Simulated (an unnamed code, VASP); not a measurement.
## Ba2Os: VASP beside the unnamed code

File INCAR:

```
SYSTEM = Ba2Os
  PREC = Accurate
  ENCUT = 560
  EDIFF = 1E-7
  ISMEAR = 1
  SIGMA = 0.05
  LREAL = .False.
  LASPH = .True.
  NELM = 200
  ALGO = Normal
  ISIF = 3
  LWAVE = .False.
  LCHARG = .False.
  ISPIN = 2
  MAGMOM = -1 -2 4
  LORBIT = 11
  LMAXMIX = 4
  GGA = PS
  IBRION = 2
  NSW = 60
  EDIFFG = -0.01
  GGA_COMPAT = .False.
  NELMIN = 4
```

The input KPOINTS:

```
regular mesh
0
Gamma
  5 5 5
  0 0 0
```

Contents of POSCAR:

```
Ba2Os
1.0
    0.0000000000      4.1576432700      0.0000000000
    4.1576432700      0.0000000000      0.0000000000
    2.0788221400      2.0788221400     -7.3965566500
Os Ba
1 2
Direct
    0.0000000000      0.0000000000      0.0000000000
    0.3700000000      0.3700000000      0.2600000000
    0.6300000000      0.6300000000      0.7400000000
```

Input for the unnamed code:

```yaml
crystal:
  lattice:
    - [0.0, 4.15764327, 0.0]
    - [4.15764327, 0.0, 0.0]
    - [2.07882214, 2.07882214, -7.39655665]
  atoms:
    - { symbol: Os, position: [0.0, 0.0, 0.0], spin: -1.0 }
    - { symbol: Ba, position: [0.37, 0.37, 0.26], spin: -2.0 }
    - { symbol: Ba, position: [0.63, 0.63, 0.74], spin: 4.0 }
  symmetry: { tolerance: 0.0003 }
kpoints:
  mp_grid: { grid: [5, 5, 5], shift: [0, 0, 0] }
magnetization:
  spin_polarized: true
scf:
  occupations: { method: methfessel_paxton, width: 0.05 }
hamiltonian:
  pseudopotentials: { kind: paw }
  xc: pbesol
basis:
  ecutwfc: 420
output:
  forces: true
  stress: true
  eigenvalues: true
relax:
  max_steps: 40
  cell: {}
accuracy: high
```

Alike in both runs: task relaxation of cell and atoms; functional PBEsol; k mesh 5 × 5 × 5; occupations methfessel-paxton of order 1, width 0.05 eV; collinear spin.

|  | VASP | unnamed code |
| --- | --- | --- |
| version | VASP 6.6.1 | unnamed code |
| potentials or method | VASP PAW PBE potentials, release 64 (Os_sv_GW, Ba_sv), cutoff 560 eV | PAW plane waves |
| valence electrons in the cell | 36 | 36 |

|  | VASP | unnamed code | unnamed code less VASP |
| --- | --- | --- | --- |
| gap on the k mesh at the Fermi level, each at its own relaxed structure (eV) | none | none | - |
| net moment per atom (μB) | 0.00 | 0.03 | +0.030 |
| size of the moment on the site where the two differ most (μB) | 0.00 | 0.09 | +0.087 |
| relaxed volume (Å³/atom) | 32.03 | 31.14 | -0.891 |
| relaxed length of the cell vector where the two differ most in proportion (Å) | 3.721 | 3.667 | -0.0547 |

VASP's potentials were made for PBE, not for PBEsol. Site moments also hang on the region over which each program counts them. A gap of «none» marks a metal or a gap that the smearing closes. The unnamed code's warnings: seeded moment not kept, structure snapped to symmetry.

Neither program's run includes spin-orbit coupling. Noted on VASP's run: the volume moved by over 15 %.

Cost of the runs:

- unnamed code: 140 s of wall time on 1 thread of an Arm Neoverse V2, started by `dft run input.yaml --threads 1 --pin off --max-ram 2560MiB --backend cpu --events-out ev --progress --plain --runs-dir out`.

Each run was timed once on a shared host, so it is rough. The unnamed code's time covers its whole relaxation, of 8 steps. The unnamed code was a development build.
